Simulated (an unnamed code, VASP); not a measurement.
**W in VASP and in the unnamed code**

```xyz
8
Lattice="5.0830 0.0000 0.0000 0.0000 5.0830 0.0000 0.0000 0.0000 5.0830" Properties=species:S:1:pos:R:3 pbc="T T T"
W     0.0000    0.0000    0.0000
W     2.5415    2.5415    2.5415
W     0.0000    2.5415    1.2708
W     0.0000    2.5415    3.8123
W     1.2708    0.0000    2.5415
W     3.8123    0.0000    2.5415
W     2.5415    3.8123    0.0000
W     2.5415    1.2708    0.0000
```

Alike in both runs: task relaxation of cell and atoms; functional RPBE; k mesh 5 × 5 × 5; occupations fermi-dirac, width 0.1 eV; no spin polarisation.

|  | VASP | unnamed code |
| --- | --- | --- |
| version | VASP 6.6.1 | unnamed code |
| potentials or method | VASP PAW PBE potentials, release 64 (W_sv) | plane waves (420 eV) with PAW, scalar-relativistic |
| plane-wave cutoff (eV) | 600 | 420 |
| valence electrons in the cell | 112 | 112 |

```tsv
	VASP	unnamed code	unnamed code less VASP
relaxed volume (Å³/atom)	16.61	16.57	-0.035
relaxed length of the cell vector where the two differ most in proportion (Å)	5.103	5.099	-0.0036
```

VASP's potentials were made for PBE, not for RPBE.

Neither program's run includes spin-orbit coupling.

Time and hardware:

- unnamed code: 14 s of wall time on 4 threads of an Intel Xeon Platinum 8259CL (Skylake/Cascade Lake), started by `dft run input.yaml --threads 4 --pin off --max-ram 8192MiB --backend cpu --events-out ev --progress --plain --runs-dir out`.

Each run was timed once on a shared host, so it is rough. The unnamed code's time covers its whole relaxation, of 5 steps. The unnamed code was a development build. These times show the scale of the cost.
